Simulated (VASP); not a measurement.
# Si (Fd-3m) in VASP: relaxation of cell and atoms with PBE

Aim: the relaxation of cell and atoms of Si with PBE.

Everything below comes from runs of VASP 6.6.1. Logs are shortened: lines on timing, memory, paths and dates and some standing lists are left out, and cuts for length are marked.

### 1 The cell of the first run

Symmetry: Fd-3m, No. 227, cubic system. The conventional cell has a = 5.427 Å, b = 5.427 Å, c = 5.427 Å, α = 90.00°, β = 90.00°, γ = 90.00°. Si (site symmetry -43m) has 4 Si at 2.35 Å within 3.1 Å.

### 2 Relaxation of cell and atoms, PBE

File INCAR:

```
SYSTEM = Si
PREC = Accurate ; ENCUT = 500
EDIFF = 1E-7 ; ISMEAR = 0
SIGMA = 0.02 ; LREAL = .False.
LASPH = .True. ; NELM = 120
ALGO = Normal ; ISIF = 3
LWAVE = .False. ; LCHARG = .False.
GGA = PE ; IBRION = 2
NSW = 80 ; EDIFFG = -0.01
GGA_COMPAT = .False. ; NELMIN = 4
```

File KPOINTS:

```
regular mesh
0
Gamma
  14 14 14
  0 0 0
```

File POSCAR:

```
Si
1.0
    0.0000000000      2.7135600000      2.7135600000
    2.7135600000      0.0000000000      2.7135600000
    2.7135600000      2.7135600000      0.0000000000
Si
2
Direct
    0.7500000000      0.7500000000      0.7500000000
    0.5000000000      0.5000000000      0.5000000000
```

Potentials or basis: VASP PAW PBE potentials, release 64 (Si).

Command:

```sh
$ cat potpaw_PBE.64/Si/POTCAR > POTCAR
$ mpirun -np 1 vasp_std > vasp.out
```

OUTCAR:

```text
SYSTEM = Si
   PREC = Accurate
   ENCUT = 500
   EDIFF = 1E-7
   ISMEAR = 0
   LREAL = .False.
   LASPH = .True.
   NELM = 120
   ISIF = 3
   GGA = PE
   IBRION = 2
   NSW = 80
   EDIFFG = -0.01
   NELMIN = 4

 ion  position               nearest neighbor table
   1  0.750  0.750  0.750-   2 2.35   2 2.35   2 2.35   2 2.35
   2  0.500  0.500  0.500-   1 2.35   1 2.35   1 2.35   1 2.35

  LATTYP: Found a face centered cubic cell.
 ALAT       =     5.4271200000

  Lattice vectors:

 A1 = (   0.0000000000,   2.7135600000,   2.7135600000)
 A2 = (   2.7135600000,   0.0000000000,   2.7135600000)
 A3 = (   2.7135600000,   2.7135600000,   0.0000000000)

Analysis of symmetry for initial positions (statically):
=====================================================================
 Subroutine PRICEL returns:
 Original cell was already a primitive cell.

 Routine SETGRP: Setting up the symmetry group for a
 face centered cubic supercell.

 Subroutine GETGRP returns: Found 48 space group operations
 (whereof 24 operations were pure point group operations)
 out of a pool of 48 trial point group operations.

The static configuration has the point symmetry T_d .
 The point group associated with its full space group is O_h .

Analysis of symmetry for dynamics (positions and initial velocities):
=====================================================================
 Subroutine PRICEL returns:
 Original cell was already a primitive cell.

 Routine SETGRP: Setting up the symmetry group for a
 face centered cubic supercell.

 Subroutine GETGRP returns: Found 48 space group operations
 (whereof 24 operations were pure point group operations)
 out of a pool of 48 trial point group operations.

The dynamic configuration has the point symmetry T_d .
 The point group associated with its full space group is O_h .

 Subroutine INISYM returns: Found 48 space group operations
 (whereof 24 operations are pure point group operations),
 and found     1 'primitive' translations

----------------------------------------------------------------------------------------

                                     Primitive cell

  volume of cell :      39.9621

  direct lattice vectors                    reciprocal lattice vectors
     0.000000000  2.713560000  2.713560000    -0.184259792  0.184259792  0.184259792
     2.713560000  0.000000000  2.713560000     0.184259792 -0.184259792  0.184259792
     2.713560000  2.713560000  0.000000000     0.184259792  0.184259792 -0.184259792

  length of vectors
     3.837553354  3.837553354  3.837553354     0.319147321  0.319147321  0.319147321

  position of ions in fractional coordinates (direct lattice)
     0.750000000  0.750000000  0.750000000
     0.500000000  0.500000000  0.500000000

  ion indices of the primitive-cell ions
   primitive index   ion index
                 1           1
                 2           2

----------------------------------------------------------------------------------------

 KPOINTS: regular mesh

Automatic generation of k-mesh.
 Grid dimensions read from file:
 generate k-points for:   14   14   14

 Generating k-lattice:

  Cartesian coordinates                     Fractional coordinates (reciprocal lattice)
    -0.013161414  0.013161414  0.013161414     0.071428571  0.000000000  0.000000000
     0.013161414 -0.013161414  0.013161414     0.000000000  0.071428571  0.000000000
     0.013161414  0.013161414 -0.013161414     0.000000000  0.000000000  0.071428571

  Length of vectors
     0.022796237  0.022796237  0.022796237

  Shift w.r.t. Gamma in fractional coordinates (k-lattice)
     0.000000000  0.000000000  0.000000000

 Subroutine IBZKPT returns following result:
 ===========================================

 Found    104 irreducible k-points:

 Following reciprocal coordinates:
            Coordinates               Weight
  0.000000  0.000000  0.000000      1.000000
  0.071429  0.000000  0.000000      8.000000
  0.142857  0.000000  0.000000      8.000000
  0.214286  0.000000  0.000000      8.000000
  0.285714  0.000000  0.000000      8.000000
  0.357143  0.000000  0.000000      8.000000
[... 16 lines left out ...]
  0.214286  0.142857  0.000000     24.000000
  0.285714  0.142857  0.000000     24.000000
 [... further k-points ...]
   k-points           NKPTS =    104   k-points in BZ     NKDIM =    104   number of bands    NBANDS=      8
   number of dos      NEDOS =    301   number of ions     NIONS =      2
   total plane-waves  NPLWV =  21952
   dimension x,y,z NGX =    28 NGY =   28 NGZ =   28
   dimension x,y,z NGXF=    56 NGYF=   56 NGZF=   56
   ions per type =               2
   NGX,Y,Z   is equivalent  to a cutoff of  12.13, 12.13, 12.13 a.u.
   NGXF,Y,Z  is equivalent  to a cutoff of  24.26, 24.26, 24.26 a.u.
 SYSTEM =  Si
   PREC   = accura    normal or accurate (medium, high low for compatibility)
   ISTART =      0    job   : 0-new  1-cont  2-samecut
   ICHARG =      2    charge: 1-file 2-atom 10-const
   ISPIN  =      1    spin polarized calculation?
   LNONCOLLINEAR =      F non collinear calculations
   LSORBIT =      F    spin-orbit coupling
   LASPH  =      T    aspherical Exc in radial PAW
   ENCUT  =  500.0 eV  36.75 Ry    6.06 a.u.   7.00  7.00  7.00*2*pi/ulx,y,z
   NELM   =    120;   NELMIN=  4; NELMDL= -5     # of ELM steps
   EDIFF  = 0.1E-06   stopping-criterion for ELM
   LREAL  =      F    real-space projection
   EDIFFG = -.1E-01   stopping-criterion for IOM
   NSW    =     80    number of steps for IOM
   IBRION =      2    ionic relax: 0-MD 1-quasi-New 2-CG
   NFREE  =      1    steps in history (QN), initial steepest desc. (CG)
   ISIF   =      3    stress and relaxation
   ISYM   =      2    0-nonsym 1-usesym 2-fastsym
   POTIM  = 0.5000    time-step for ionic-motion
   TEBEG  =    0.0;   TEEND  =   0.0 temperature during run
   PSTRESS=    0.0 pullay stress
   NELECT =       8.0000    total number of electrons
   NUPDOWN=      -1.0000    fix difference up-down
   EMIN   =  10.00;   EMAX   =-10.00  energy-range for DOS
   EFERMI =   0.00;   METHOD = LEGACY
   ISMEAR =     0;   SIGMA  =   0.02  broadening in eV -4-tet -1-fermi 0-gaus
   EFERMI_NEDOS =   21; number of points for ismear=-14 and -15
   IALGO  =     38    algorithm
   IMIX   =      4    mixing-type and parameters
     AMIX     =   0.40;   BMIX     =  1.00
     AMIX_MAG =   1.60;   BMIX_MAG =  1.00
  volume/ion in A,a.u.               =      19.98       134.84
  Fermi-wavevector in a.u.,A,eV,Ry     =   0.957684  1.809760 12.478691  0.917158
  Thomas-Fermi vector in A             =   2.086724
   LORBIT       =      0    0 simple, 1 ext, 2 COOP (PROOUT), +10 PAW based schemes
   GGA     = PE    functional components
   LHFCALC =     F    Hartree Fock is set to
   AEXX    =    0.0000 exact exchange contribution
   IVDW    =     0    specifies the selected vdW correction
   LEPSILON=     F    determine dielectric tensor
   LRPA    =     F    only Hartree local field effects (RPA)
 conjugate gradient relaxation of ions
 non-spin polarized calculation
 Gauss-broadening in eV      SIGMA  =   0.02
  energy-cutoff  :      500.00
  volume of cell :       39.96
 maximum number of plane-waves:      1028
   NGX = 13   NGY = 13   NGZ = 13

--------------------------------------- Ionic step        1  -------------------------------------------

 number of electron       8.0000001 magnetization

 Free energy of the ion-electron system (eV)
  ---------------------------------------------------
  ext. energy  EPLUGINS =         0.00000000
  ---------------------------------------------------
  free energy    TOTEN  =       -10.84381149 eV

  energy without entropy =      -10.84381149  energy(sigma->0) =      -10.84381149

------------------------ aborting loop because EDIFF is reached ----------------------------------------

  FORCE on cell =-STRESS in cart. coord.  units (eV):
  Direction    XX          YY          ZZ          XY          YZ          ZX
  --------------------------------------------------------------------------------------
  -------------------------------------------------------------------------------------
  Total        0.5318750      0.5318750      0.5318750      0.0000000      0.0000000     -0.0000000
  in kB       21.3241593     21.3241593     21.3241593      0.0000000      0.0000000     -0.0000000
  external PRESSURE =      21.3241593 kB  Pullay stress =       0.0000000 kB
[... 57 lines left out ...]
  energy  without entropy=      -10.8471206244  energy(sigma->0) =      -10.84712062

--------------------------------------- Ionic step        3  -------------------------------------------

 number of electron       8.0000000 magnetization

 Free energy of the ion-electron system (eV)
  ---------------------------------------------------
  ext. energy  EPLUGINS =         0.00000000
  ---------------------------------------------------
  free energy    TOTEN  =       -10.84980283 eV

  energy without entropy =      -10.84980283  energy(sigma->0) =      -10.84980283

 E-fermi :   5.7202     XC(G=0):  -9.3279

 val. band max:        5.6171426085   @ k =   0.0000   0.0000   0.0000
 cond. band min:       6.2288975640   @ k =   0.4286   0.4286   0.0000
 fundamental gap:      0.6117549554
 Fermi energy:         5.7201703738

 k-point     1 :       0.0000    0.0000    0.0000
  band No.  band energies     occupation
      1      -6.1984      2.00000
      2       5.6171      2.00000
      3       5.6171      2.00000
      4       5.6171      2.00000
      5       8.1742      0.00000
      6       8.1742      0.00000
      7       8.1742      0.00000
      8       8.7526      0.00000
[... 243 lines left out ...]
 k-point    24 :       0.2857    0.1429    0.0000
  band No.  band energies     occupation
      1      -5.2524      2.00000
      2       1.8843      2.00000
      3       4.0855      2.00000
      4       4.1342      2.00000
      5       7.6931      0.00000
      6       9.4450      0.00000
      7      10.1790      0.00000
      8      10.3300      0.00000

 [... further k-points ...]

------------------------ aborting loop because EDIFF is reached ----------------------------------------

  FORCE on cell =-STRESS in cart. coord.  units (eV):
  Direction    XX          YY          ZZ          XY          YZ          ZX
  --------------------------------------------------------------------------------------
  -------------------------------------------------------------------------------------
  Total        0.0012791      0.0012791      0.0012791      0.0000000     -0.0000000     -0.0000000
  in kB        0.0501293      0.0501293      0.0501293      0.0000000     -0.0000000     -0.0000000
  external PRESSURE =       0.0501293 kB  Pullay stress =       0.0000000 kB
[... 17 lines left out ...]
  FREE ENERGIE OF THE ION-ELECTRON SYSTEM (eV)
  ---------------------------------------------------
  free  energy   TOTEN  =       -10.8498028299 eV

  energy  without entropy=      -10.8498028299  energy(sigma->0) =      -10.84980283

 reached required accuracy - stopping structural energy minimisation
```

It used 56 s of CPU time on 1 thread of Intel Xeon 8481C, on a shared host.

Results:

```yaml
Free_energy: -10.8498 eV
Relaxed_volume: 20.44 Å³/atom
Relaxed_cell: a = 3.867 Å, b = 3.867 Å, c = 3.867 Å, α = 60.00°, β = 60.00°, γ = 60.00°
Space_group_after_relaxing_to_0.1_Å: Fd-3m (No. 227)
Energy_gained_by_relaxing: 3.0 meV/atom
Ionic_steps: 3
Pressure_after_relaxing: 0.0 GPa
Band_gap_on_the_k_mesh: 0.61 eV (least direct gap 2.56 eV)
```

The path:
| step | energy change (eV) | largest force (eV/Å) | pressure (GPa) | volume (Å³) |
| --- | --- | --- | --- | --- |
| 1 | 0.0000 | 0.0000 | 2.13 | 39.96 |
| 2 | -0.0033 | 0.0000 | -1.33 | 41.52 |
| 3 | -0.0060 | 0.0000 | 0.01 | 40.88 |

Final structure:
```xyz
2
Lattice="0.0000 2.7342 2.7342 2.7342 0.0000 2.7342 2.7342 2.7342 0.0000" Properties=species:S:1:pos:R:3 pbc="T T T"
Si    4.1014    4.1014    4.1014
Si    2.7342    2.7342    2.7342
```

Levels at points of the mesh, in eV from the valence-band top:
| k point | band 1 | band 2 | band 3 | band 4 | band 5 | band 6 | band 7 | band 8 |
| --- | --- | --- | --- | --- | --- | --- | --- | --- |
| (0.00, 0.00, 0.00) | -11.82 | 0.00 | 0.00 | 0.00 | 2.56 | 2.56 | 2.56 | 3.14 |
| (0.50, 0.00, 0.00) | -9.54 | -6.87 | -1.18 | -1.18 | 1.47 | 3.35 | 3.35 | 7.70 |
| (0.50, 0.50, 0.00) | -7.75 | -7.75 | -2.79 | -2.79 | 0.75 | 0.75 | 9.94 | 9.94 |

A k mesh can miss the band edges. PBE usually gives volumes a little too large and moduli too small.
